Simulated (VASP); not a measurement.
Input of a VASP 6.6.1 run:

File INCAR:

```
ALGO     = Normal         # electronic algorithm
EDIFF    = 1E-6           # SCF threshold, eV
ENCUT    = 750            # plane-wave cutoff, eV
GGA      = PE             # functional
GGA_COMPAT= False        
ISIF     = 2              # what is computed and relaxed
ISMEAR   = 0              # smearing method
LASPH    = True           # aspherical terms in the spheres
LCHARG   = True           # write CHGCAR
LELF     = True           # ELF
LREAL    = False          # projectors in reciprocal space
LVHAR    = True         
LWAVE    = False          # write WAVECAR
NBANDS   = 16             # bands
NELM     = 120            # most SCF steps
PREC     = Accurate       # precision mode
SIGMA    = 0.2            # smearing width, eV
```

KPOINTS

```
k-points
0
Gamma
  6 6 6
```

File POSCAR:

```
Li2AlO
1.0
   -2.5817449897      2.5817449897      2.1161265849
    2.5817449897     -2.5817449897      2.1161265849
    2.5817449897      2.5817449897     -2.1161265849
Li Al O
2 1 1
Direct
    0.5000000000      0.0000000000      0.5000000000
    0.0000000000      0.5000000000      0.5000000000
    0.5000000000      0.5000000000      0.0000000000
    0.0000000000      0.0000000000      0.0000000000
```

Potentials or basis: VASP PAW PBE potentials, release 64 (Li_sv, Al, O).

Launch:

```sh
$ cat potpaw_PBE.64/Li_sv/POTCAR potpaw_PBE.64/Al/POTCAR potpaw_PBE.64/O/POTCAR > POTCAR
$ mpirun -np 1 vasp_std > vasp.out
```

Task: Estimate the band gap on the k mesh.

Result: Zero (an odd number of electrons rules out a gap without spin polarisation).

Task: What does it give for the pressure?

Result: 0.1 GPa.

Stress tensor (GPa, compression positive):
```
 0.22  0.00  0.00
 0.00  0.22  0.00
 0.00  0.00 -0.27
```

Time and hardware: the PBE single point behind this (4 atoms in its input) took 48 s of wall time on one MPI rank of Intel Xeon 8481C. The host was shared, so the time is rough.
